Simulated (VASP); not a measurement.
# EuSb (P1) in VASP: single point with r2SCAN

Aim: the single point of EuSb with r2SCAN.

Program: VASP 6.6.1. These are calculated values, not measurements. Logs are shortened: lines on timing, memory, paths and dates and some standing lists are left out, and cuts for length are marked.

### Step 1. The cell of the first run

The typed cell holds 2 atoms: a = 4.517 Å, b = 4.520 Å, c = 4.464 Å, α = 60.34°, β = 59.84°, γ = 59.37°.

### Step 2. Single point, r2SCAN, collinear spin

Contents of POSCAR:

```
EuSb
1.0
    0.0098830000      3.1727040000      3.2153620000
    3.1628040000     -0.0035140000      3.2287590000
    3.1445810000      3.1678780000      0.0147090000
Eu Sb
1 1
Direct
    0.0002930000      0.0070310000      0.0090240000
    0.5477990000      0.4927550000      0.4523840000
```

Contents of INCAR.step1:

```
PREC = Accurate ; ENCUT = 520
ISMEAR = -5 ; SIGMA = 0.1
LREAL = F ; LASPH = T
NELM = 150 ; ISPIN = 2
MAGMOM = 7.21 -0.11 ; LMAXMIX = 6
GGA = PE ; ALGO = Normal
EDIFF = 1E-4 ; LWAVE = T
LCHARG = F
```

Contents of INCAR.step2:

```
PREC = Accurate ; ENCUT = 520
EDIFF = 1E-6 ; ISMEAR = -1
SIGMA = 0.1 ; LREAL = F
LASPH = T ; NELM = 150
ALGO = Normal ; ISIF = 2
LWAVE = F ; LCHARG = F
ISPIN = 2 ; MAGMOM = 7.21 -0.11
LORBIT = 11 ; LMAXMIX = 6
METAGGA = R2SCAN ; LMIXTAU = T
ISTART = 1
```

Contents of KPOINTS:

```
Automatic mesh
0
Gamma
  5 5 5
  0.5 0.5 0.5
```

Potentials or basis: VASP PAW PBE potentials, release 64 (Eu, Sb).

On the command line:

```
> cat potpaw_PBE.64/Eu/POTCAR potpaw_PBE.64/Sb/POTCAR > POTCAR
> cp INCAR.step1 INCAR
> mpirun -np 1 vasp_std > vasp.out
> cp INCAR.step2 INCAR
> mpirun -np 1 vasp_std > vasp.out
```

OUTCAR:

```text
PREC = Accurate
   ENCUT = 520
   EDIFF = 1E-6
   ISMEAR = -1
   LREAL = F
   LASPH = T
   NELM = 150
   ISIF = 2
   ISPIN = 2
   LORBIT = 11
   METAGGA = R2SCAN
   ISTART = 1

 ion  position               nearest neighbor table
   1  0.000  0.007  0.009-   2 2.93   2 3.12   2 3.15   2 3.21   2 3.33   2 3.37
   2  0.548  0.493  0.452-   1 2.93   1 3.12   1 3.15   1 3.21   1 3.33   1 3.37

  Warning from LATTYP: Got some problem with cell dimensions!
  Tried to take original basis but could not verify dimensions!
  LATTYP: Found a triclinic cell.
 ALAT       =     4.4636371989
 B/A-ratio  =     1.4108606862
 C/A-ratio  =     2.2505680574
 COS(alpha) =     0.0003280680
 COS(beta)  =     0.6735041676
 COS(gamma) =     0.7035556758

  Lattice vectors:

 A1 = (  -3.1445810000,  -3.1678780000,  -0.0147090000)
 A2 = (  -6.2975020000,   0.0083400000,  -0.0281060000)
 A3 = (  -0.0015430000,  -9.5168000000,  -3.2166740000)

Analysis of symmetry for initial positions (statically):
=====================================================================
 Subroutine PRICEL returns:
 Original cell was already a primitive cell.

 Routine SETGRP: Setting up the symmetry group for a
 triclinic supercell.

 Subroutine GETGRP returns: Found  1 space group operations
 (whereof  1 operations were pure point group operations)
 out of a pool of  2 trial point group operations.

The static configuration has the point symmetry C_1 .

Analysis of symmetry for dynamics (positions and initial velocities):
=====================================================================
 Subroutine PRICEL returns:
 Original cell was already a primitive cell.

 Routine SETGRP: Setting up the symmetry group for a
 triclinic supercell.

 Subroutine GETGRP returns: Found  1 space group operations
 (whereof  1 operations were pure point group operations)
 out of a pool of  2 trial point group operations.

The dynamic configuration has the point symmetry C_1 .

Analysis of structural, dynamic, and magnetic symmetry:
=====================================================================
 Subroutine PRICEL returns:
 Original cell was already a primitive cell.

 Routine SETGRP: Setting up the symmetry group for a
 triclinic supercell.

 Subroutine GETGRP returns: Found  1 space group operations
 (whereof  1 operations were pure point group operations)
[... 121 lines left out ...]
     AMIX     =   0.40;   BMIX     =  1.00
     AMIX_MAG =   1.60;   BMIX_MAG =  1.00
  volume/ion in A,a.u.               =      32.11       216.67
  Fermi-wavevector in a.u.,A,eV,Ry     =   1.145519  2.164717 17.853758  1.312214
  Thomas-Fermi vector in A             =   2.282207
   LORBIT       =     11    0 simple, 1 ext, 2 COOP (PROOUT), +10 PAW based schemes
   METAGGA = R2SCAN    functional components
   LHFCALC =     F    Hartree Fock is set to
   AEXX    =    0.0000 exact exchange contribution
   IVDW    =     0    specifies the selected vdW correction
   LEPSILON=     F    determine dielectric tensor
   LRPA    =     F    only Hartree local field effects (RPA)
 spin polarized calculation
  energy-cutoff  :      520.00
  volume of cell :       64.22
 maximum number of plane-waves:      1748
 NGX is ok and might be reduce to    36
   NGX = 17   NGY = 17   NGZ = 17

 number of electron      21.9999999 magnetization       6.5041462

 Free energy of the ion-electron system (eV)
  ---------------------------------------------------
  ext. energy  EPLUGINS =         0.00000000
  ---------------------------------------------------
  free energy    TOTEN  =       -67.39987490 eV

  energy without entropy =      -67.27342941  energy(sigma->0) =      -67.33665215

 E-fermi :   3.6472     XC(G=0): -10.0346

 val. band max:        3.6304668590   @ k =   0.5000   0.1000   0.3000
 cond. band min:       3.6502491858   @ k =  -0.3000  -0.1000   0.1000
 fundamental gap:      0.0197823268
 Fermi energy:         3.6471951006

 spin component 1

 k-point     1 :       0.1000    0.1000    0.1000
  band No.  band energies     occupation
      1     -38.7932      1.00000
      2     -16.8377      1.00000
      3     -16.7967      1.00000
      4     -16.7908      1.00000
      5      -5.4794      1.00000
      6       2.8626      0.99961
[... 517 lines left out ...]
     18       8.0853      0.00000
     19       8.7307      0.00000

 [... further k-points ...]

 spin component 2

 k-point     1 :       0.1000    0.1000    0.1000
  band No.  band energies     occupation
      1     -35.2644      1.00000
      2     -14.4074      1.00000
      3     -14.3507      1.00000
      4     -14.3399      1.00000
      5      -5.5046      1.00000
      6       3.8063      0.16929
[... 517 lines left out ...]
     18       9.7763      0.00000
     19      10.1289      0.00000

 [... further k-points ...]

------------------------ aborting loop because EDIFF is reached ----------------------------------------

  FORCE on cell =-STRESS in cart. coord.  units (eV):
  Direction    XX          YY          ZZ          XY          YZ          ZX
  --------------------------------------------------------------------------------------
  -------------------------------------------------------------------------------------
  Total        2.4500229      0.8220266      0.5002984     -0.0291773      0.0672310      0.2412924
  in kB       61.1280655     20.5095628     12.4824444     -0.7279746      1.6774139      6.0202443
  external PRESSURE =      31.3733575 kB  Pullay stress =       0.0000000 kB

 VOLUME and BASIS-vectors are now :
 -----------------------------------------------------------------------------
  energy-cutoff  :      520.00
  volume of cell :       64.22
      direct lattice vectors                 reciprocal lattice vectors
     0.009883000  3.172704000  3.215362000    -0.159281815  0.157385175  0.156199398
     3.162804000 -0.003514000  3.228759000     0.157893381 -0.157451332  0.154877122
     3.144581000  3.167878000  0.014709000     0.159699612  0.157869130 -0.156265556

 POSITION                                       TOTAL-FORCE (eV/Angst)
 -----------------------------------------------------------------------------------
      0.05062      0.02949      0.02378        -1.284323     -0.129432      0.405822
      2.98646      3.16937      3.35901         1.284323      0.129432     -0.405822
 -----------------------------------------------------------------------------------
    total drift:                                0.000145     -0.000575      0.000216

  FREE ENERGIE OF THE ION-ELECTRON SYSTEM (eV)
  ---------------------------------------------------
  free  energy   TOTEN  =       -67.3998748951 eV

  energy  without entropy=      -67.2734294145  energy(sigma->0) =      -67.33665215

 total charge

# of ion       s       p       d       f       tot
--------------------------------------------------
    1        2.049   5.776   0.407   6.485  14.717
    2        1.120   1.431   0.010   0.000   2.561
--------------------------------------------------
tot          3.169   7.207   0.416   6.485  17.277

 magnetization (x)

# of ion       s       p       d       f       tot
--------------------------------------------------
    1       -0.022  -0.188   0.062   6.456   6.309
    2       -0.013  -0.084   0.002   0.000  -0.094
--------------------------------------------------
tot         -0.034  -0.272   0.064   6.456   6.214
```

OSZICAR.step1:

```text
N       E                     dE             d eps       ncg     rms          rms(c)
DAV:   1     0.141178241080E+03    0.14118E+03   -0.79774E+03  5656   0.431E+03
DAV:   2     0.124726481917E+02   -0.12871E+03   -0.11526E+03  6347   0.319E+02
DAV:   3    -0.121966637885E+02   -0.24669E+02   -0.24110E+02  7091   0.133E+02
DAV:   4    -0.144444281297E+02   -0.22478E+01   -0.21927E+01  9122   0.313E+01
DAV:   5    -0.145928231031E+02   -0.14839E+00   -0.14798E+00  8464   0.933E+00    0.310E+01
DAV:   6    -0.180104926448E+02   -0.34177E+01   -0.53754E+00  5947   0.591E+01    0.216E+01
DAV:   7    -0.176396790851E+02    0.37081E+00   -0.78826E+00  7242   0.763E+01    0.203E+01
DAV:   8    -0.172380428521E+02    0.40164E+00   -0.13062E+00  7221   0.261E+01    0.984E+00
DAV:   9    -0.174910444059E+02   -0.25300E+00   -0.10052E+00  7129   0.264E+01    0.939E+00
DAV:  10    -0.172330036540E+02    0.25804E+00   -0.37577E-01  7216   0.155E+01    0.398E+00
DAV:  11    -0.172395673018E+02   -0.65636E-02   -0.44579E-02  9400   0.431E+00    0.199E+00
DAV:  12    -0.172369644244E+02    0.26029E-02   -0.77675E-03  8624   0.153E+00    0.885E-01
DAV:  13    -0.172379788800E+02   -0.10145E-02   -0.12507E-03  8752   0.726E-01    0.496E-01
DAV:  14    -0.172371407974E+02    0.83808E-03   -0.17779E-04  5272   0.471E-01    0.232E-01
DAV:  15    -0.172371124511E+02    0.28346E-04   -0.62884E-05  3886   0.187E-01
   1 F= -.17237112E+02 E0= -.17237112E+02  d E =0.000000E+00  mag=     6.3214
```

Run time: 16 min. Hardware: 1 thread of Intel Xeon Platinum 8259CL at 2.50GHz (Skylake/Cascade Lake), shared host; peak memory 0.37 GiB.

What came out:

```
Free energy                                           : -67.3999 eV
Pressure                                              : 3.1 GPa
Largest force                                         : 1.353 eV/Å
Net moment                                            : 6.50 μB per cell
Site moments                                          : Eu +6.31; Sb -0.09 μB
Valence electrons inside the program's atomic spheres : Eu 14.72; Sb 2.56
```

Forces on the atoms (eV/Å):
```
Eu  -1.284 -0.129  0.406
Sb   1.284  0.129 -0.406
```

Stress tensor (GPa, compression positive):
```
 6.11 -0.07  0.60
-0.07  2.05  0.17
 0.60  0.17  1.25
```

Caveat: the cell stands under pressure; the PAW data sets were made with another functional, which shifts forces and pressure a little; spin-orbit coupling is left out, which moves the levels of the heavy elements; a cell with one magnetic atom can't hold antiferromagnetic order, which such compounds often take; semilocal functionals describe open f shells poorly, which spoils levels, moments and volumes.
